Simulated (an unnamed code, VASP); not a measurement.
## One calculation of SnO2, two programs

```
CELL_PARAMETERS angstrom
3.06210 0.00000 0.00000
-1.53105 2.65186 0.00000
0.00000 0.00000 28.88642
ATOMIC_POSITIONS crystal
Sn 0.33333 0.66667 0.31157
O 0.66667 0.33333 0.35337
O 0.66667 0.33333 0.26976
```

Alike in both runs: task single point; functional PBE; k mesh 12 × 12 × 1; occupations fermi-dirac, width 0.02 eV; no spin polarisation.

|  | VASP | unnamed code |
| --- | --- | --- |
| version | VASP 6.6.1 | unnamed code |
| potentials or method | VASP PAW PBE potentials, release 64 (Sn_d, O) | plane waves, PAW |
| plane-wave cutoff (eV) | 520 | 420 |
| valence electrons in the cell | 26 | 26 |

The unnamed code gave:

| Item | Value |
| --- | --- |
| rms of the force components (eV/Å) | 0.304 |

Q: Which values does VASP return?

A: rms of the force components (eV/Å): 0.339.

Atom by atom the forces differ by 0.036 eV/Å (rms over components). With one functional, cell and mesh, what is left measures potentials, basis and numerics. The unnamed code's warnings: xc potential rough in thin density.

How long it took:

|  | VASP | unnamed code |
| --- | --- | --- |
| wall time | not given | 3.3 s |
| run on | 1 core | 4 threads |
| processor | Intel Xeon 6975P-C (Granite Rapids) | Arm Neoverse V2 |
| launch command | `mpirun -np 1 vasp_std > vasp.out` | `dft run input.yaml --threads 4 --pin off --max-ram 5529MiB --backend cpu --events-out ev --progress --plain --runs-dir out` |

Each run was timed once on a shared host, so it is rough. A time includes anything else that the run computed. The unnamed code was a development build.
